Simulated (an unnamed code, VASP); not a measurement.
Two plane-wave programs on ZrInS3

Contents of INCAR:

```
ALGO = Normal
EDIFF = 1E-6
EDIFFG = -0.04
ENCUT = 600
GGA = PE
IBRION = 2
ISIF = 3
ISMEAR = 0
LASPH = True
LCHARG = False
LREAL = False
LWAVE = False
NELM = 80
NSW = 90
PREC = Accurate
SIGMA = 0.1
```

Contents of KPOINTS:

```
k-points
0
Gamma
  4 4 4
```

The input POSCAR:

```
ZrInS3
1.0
    5.1885244900      0.0000000000      0.0000000000
    0.0000000000      5.1885244900      0.0000000000
    0.0000000000      0.0000000000      5.1885244900
Zr In S
1 1 3
Direct
    0.5000000000      0.5000000000      0.5000000000
    0.0000000000      0.0000000000      0.0000000000
    0.5000000000      0.0000000000      0.0000000000
    0.0000000000      0.5000000000      0.0000000000
    0.0000000000      0.0000000000      0.5000000000
```

Input for the unnamed code:

```yaml
crystal:
  lattice:
    - [5.18852449, 0.0, 0.0]
    - [0.0, 5.18852449, 0.0]
    - [0.0, 0.0, 5.18852449]
  atoms:
    - { symbol: Zr, position: [0.5, 0.5, 0.5] }
    - { symbol: In, position: [0.0, 0.0, 0.0] }
    - { symbol: S, position: [0.5, 0.0, 0.0] }
    - { symbol: S, position: [0.0, 0.5, 0.0] }
    - { symbol: S, position: [0.0, 0.0, 0.5] }
basis:
  ecutwfc: 420
kpoints:
  mp_grid: { grid: [4, 4, 4] }
hamiltonian:
  xc: pbe
scf:
  occupations: { method: gaussian, width: 0.1 }
  lower_state_search: "off"
output:
  forces: true
  stress: true
  eigenvalues: true
relax:
  adjacent_minimum: "off"
  f_tol: 0.04
  max_steps: 70
  cell: { stress_tol: 0.4 }
```

Alike in both runs: task relaxation of cell and atoms; functional PBE; k mesh 4 × 4 × 4; occupations gaussian, width 0.1 eV; no spin polarisation.

```csv
,VASP,unnamed code
version,VASP 6.6.1,unnamed code
potentials or method,"VASP PAW PBE potentials, release 64 (Zr_sv, In_d, S)","scalar-relativistic, plane waves, PAW"
plane-wave cutoff (eV),600,420
valence electrons in the cell,43,43
```

|  | VASP | unnamed code | unnamed code less VASP |
| --- | --- | --- | --- |
| gap on the k mesh at the Fermi level, each at its own relaxed structure (eV) | none | none | - |
| relaxed volume (Å³/atom) | 23.34 | 23.35 | +0.018 |
| relaxed length of the cell vector where the two differ most in proportion (Å) | 4.887 | 4.888 | +0.0012 |

A gap of «none» marks a metal or a gap that the smearing closes.

Noted on VASP's run: the volume moved by over 15 %; too few bands were computed for a metal, which touches its energy and stress.

Time and hardware:

- unnamed code: 6.3 s of wall time on 1 thread of an AMD EPYC 9R45 (Zen 5), started by `dft run input.yaml --threads 1 --pin off --max-ram 2560MiB --backend cpu --events-out ev --progress --plain --runs-dir out`.

Each run was timed once on a host shared with other jobs, which can slow it. The unnamed code's time covers its whole relaxation, of 5 steps. The unnamed code was a development build. These times show the scale of the cost.
